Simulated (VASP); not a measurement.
Write the native input for VASP 6.6.1 that does the following.

- Task: single point
- Functional: PBE
- Potentials or basis: VASP PAW PBE potentials, release 64 (H)
- Cutoff: 520 eV
- k mesh: 16 × 16 × 16
- Occupations: fermi-dirac, width 0.08 eV
- Spin: no spin polarisation
- Dipole correction: no
- Further INCAR settings: ALGO = Normal; EDIFF = 1e-06; NBANDS = 6

The structure of H lies in POSCAR:

```
H
1.0
    1.4273794832      0.0000000000      0.0000000000
    0.0000000000      1.4273794832      0.0000000000
    0.0000000000      0.0000000000      1.4273794832
H
1
Direct
    0.0000000000      0.0000000000      0.0000000000
```

This cell differs from its parent crystal: volume scaled by 0.9405.

The input as run:

INCAR

```
ALGO = Normal
EDIFF = 1E-6
ENCUT = 520
GGA = PE
ISIF = 2
ISMEAR = -1
LASPH = True
LCHARG = False
LREAL = False
LWAVE = False
NBANDS = 6
NELM = 60
PREC = Accurate
SIGMA = 0.08
```

KPOINTS

```
k-points
0
Gamma
  16 16 16
```

Potentials or basis: VASP PAW PBE potentials, release 64 (H).

Command:

```sh
$ cat potpaw_PBE.64/H/POTCAR > POTCAR
$ mpirun -np 1 vasp_std > vasp.out
```

It gave:

* Pressure: 6.4 GPa

It took 1.3 s on 1 thread of Intel Xeon 6975P-C, with other jobs on the host, peak memory 0.1 GiB.
